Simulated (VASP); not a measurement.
# VI (Pm-3m) in VASP: notebook, part 2 of 2

VASP 6.6.1. The steps go on from the part before.

## Step 3: Relaxation of cell and atoms, PBE, collinear spin, ferromagnetic start

This run uses another cell than the first one, of 28.44 Å³/atom.

INCAR

```
SYSTEM = VI
ALGO     = Normal         ! electronic algorithm
EDIFF    = 1E-6           ! SCF threshold, eV
EDIFFG   = -0.04          ! ionic threshold
ENCUT    = 600            ! plane-wave cutoff, eV
GGA      = PE             ! functional
IBRION   = 2              ! ionic algorithm
ISIF     = 3              ! what is computed and relaxed
ISMEAR   = 0              ! smearing method
ISPIN    = 2              ! spin polarisation
LASPH    = .TRUE.         ! aspherical terms in the spheres
LCHARG   = .FALSE.        ! write CHGCAR
LMAXMIX  = 4              ! l up to which the mixer works
LORBIT   = 11             ! projections on sites
LREAL    = .FALSE.        ! projectors in reciprocal space
LWAVE    = .FALSE.        ! write WAVECAR
MAGMOM   = 3.79 0         ! initial moments
NELM     = 150            ! most SCF steps
NSW      = 90             ! ionic steps
PREC     = Accurate       ! precision mode
SIGMA    = 0.1            ! smearing width, eV
```

KPOINTS

```
k-points
0
G
  4 4 4
  0 0 0
```

POSCAR

```
VI
1.0
    3.8459713320      0.0000000000      0.0000000000
    0.0000000000      3.8459713320      0.0000000000
    0.0000000000      0.0000000000      3.8459713320
V I
1 1
Direct
    0.0000000000      0.0000000000      0.0000000000
    0.5000000000      0.5000000000      0.5000000000
```

Potentials or basis: VASP PAW PBE potentials, release 64 (V_sv, I).

Launch:

```
> cat potpaw_PBE.64/V_sv/POTCAR potpaw_PBE.64/I/POTCAR > POTCAR
> mpirun -np 1 vasp_std > vasp.out
```

OUTCAR:

```text
SYSTEM = VI
   EDIFF = 1E-6
   EDIFFG = -0.04
   ENCUT = 600
   GGA = PE
   IBRION = 2
   ISIF = 3
   ISMEAR = 0
   ISPIN = 2
   LASPH = .TRUE.
   LORBIT = 11
   LREAL = .FALSE.
   NELM = 150
   NSW = 90
   PREC = Accurate

 ion  position               nearest neighbor table
   1  0.000  0.000  0.000-
   2  0.500  0.500  0.500-

  LATTYP: Found a simple cubic cell.
 ALAT       =     3.8459713320

  Lattice vectors:

 A1 = (   3.8459713320,   0.0000000000,   0.0000000000)
 A2 = (   0.0000000000,   3.8459713320,   0.0000000000)
 A3 = (   0.0000000000,   0.0000000000,   3.8459713320)

Analysis of symmetry for initial positions (statically):
=====================================================================
 Subroutine PRICEL returns:
 Original cell was already a primitive cell.

[... 637 lines left out ...]
  ---------------------------------------------------
  ext. energy  EPLUGINS =         0.00000000
  ---------------------------------------------------
  free energy    TOTEN  =        -9.07918764 eV

  energy without entropy =       -9.05631758  energy(sigma->0) =       -9.06775261

 E-fermi :   8.5304     XC(G=0): -10.2642

 val. band max:        8.5087586858   @ k =   0.0000   0.0000   0.0000
 cond. band min:       8.5436622235   @ k =   0.2500   0.0000   0.0000
 fundamental gap:      0.0349035377
 Fermi energy:         8.5303620739

 spin component 1

 k-point     1 :       0.0000    0.0000    0.0000
  band No.  band energies     occupation
      1     -56.5783      1.00000
      2     -30.4920      1.00000
      3     -30.4920      1.00000
      4     -30.4920      1.00000
      5      -7.1966      1.00000
      6       5.1083      1.00000
[... 401 lines left out ...]
  FREE ENERGIE OF THE ION-ELECTRON SYSTEM (eV)
  ---------------------------------------------------
  free  energy   TOTEN  =        -9.0791876351 eV

  energy  without entropy=       -9.0563175774  energy(sigma->0) =       -9.06775261

 reached required accuracy - stopping structural energy minimisation

 total charge

# of ion       s       p       d       tot
------------------------------------------
    1        2.139   6.039   3.172  11.350
    2        1.528   2.691   0.071   4.289
--------------------------------------------------
tot          3.667   8.730   3.243  15.639

 magnetization (x)

# of ion       s       p       d       tot
------------------------------------------
    1        0.043   0.030   2.936   3.009
    2        0.022  -0.116   0.035  -0.060
--------------------------------------------------
tot          0.065  -0.086   2.971   2.949
```

OSZICAR:

```text
N       E                     dE             d eps       ncg     rms          rms(c)
DAV:   1     0.160030056707E+03    0.16003E+03   -0.10272E+04   640   0.128E+03
DAV:   2    -0.188168176658E+01   -0.16191E+03   -0.15813E+03   680   0.338E+02
[... 35 lines left out ...]
DAV:   5    -0.907959710990E+01   -0.40234E-03   -0.66854E-03   664   0.608E-01    0.604E-01
DAV:   6    -0.907926810127E+01    0.32901E-03   -0.51497E-04   712   0.202E-01    0.443E-01
DAV:   7    -0.907916196515E+01    0.10614E-03   -0.63741E-04   664   0.241E-01    0.970E-02
DAV:   8    -0.907918284143E+01   -0.20876E-04   -0.72159E-05   656   0.776E-02    0.310E-02
DAV:   9    -0.907918667382E+01   -0.38324E-05   -0.11744E-05   672   0.264E-02    0.199E-02
DAV:  10    -0.907918763512E+01   -0.96130E-06   -0.25215E-06   512   0.130E-02
   3 F= -.90791876E+01 E0= -.90677526E+01  d E =-.129479E+00  mag=     3.6810
```

CONTCAR:

```text
VI
   1.00000000000000
     3.6427479368699216    0.0000000000000000    0.0000000000000000
     0.0000000000000000    3.6427479368699216    0.0000000000000000
     0.0000000000000000    0.0000000000000000    3.6427479368699220
  V               I
     1     1
Direct
     0.0000000000000000    0.0000000000000000    0.0000000000000000
     0.5000000000000000    0.5000000000000000    0.5000000000000000

  0.00000000E+00  0.00000000E+00  0.00000000E+00
  0.00000000E+00  0.00000000E+00  0.00000000E+00
```

Run time: 29 s. Hardware: 1 thread of AMD EPYC 9R45 (Zen 5), shared host; peak memory 0.18 GiB.

What came out:

```yaml
Free_energy: -9.0792 eV
Relaxed_volume: 24.17 Å³/atom
Relaxed_cell: a = 3.643 Å, b = 3.643 Å, c = 3.643 Å, α = 90.00°, β = 90.00°, γ = 90.00°
Space_group_after_relaxing_to_0.1_Å: Pm-3m (No. 221)
Energy_gained_by_relaxing: 64.7 meV/atom
Ionic_steps: 3
Pressure_after_relaxing: -0.1 GPa
Net_moment: 3.68 μB per cell
Site_moments: V +3.01; I -0.06 μB
Valence_electrons_inside_the_program's_atomic_spheres: V 11.35; I 4.29
```

Step by step:
```tsv
step	energy change (eV)	largest force (eV/Å)	pressure (GPa)	volume (Å³)
1	0.0000	0.0000	-4.56	56.89
2	-0.1194	0.0000	-1.34	50.48
3	-0.1295	0.0000	-0.06	48.34
```

Final structure:
```
V I
1.0
     3.64275    0.00000    0.00000
     0.00000    3.64275    0.00000
     0.00000    0.00000    3.64275
V I
1 1
Direct
  0.00000 0.00000 0.00000
  0.50000 0.50000 0.50000
```

Caveat: the k points lie up to 0.43 Å⁻¹ apart in the final cell; the volume moved by over 15 % at a fixed basis, so the end points are rough; spin-orbit coupling is left out, which moves the levels of the heavy elements; semilocal functionals often make such compounds metallic where correlation or magnetic order opens a gap, which also shifts bond lengths.
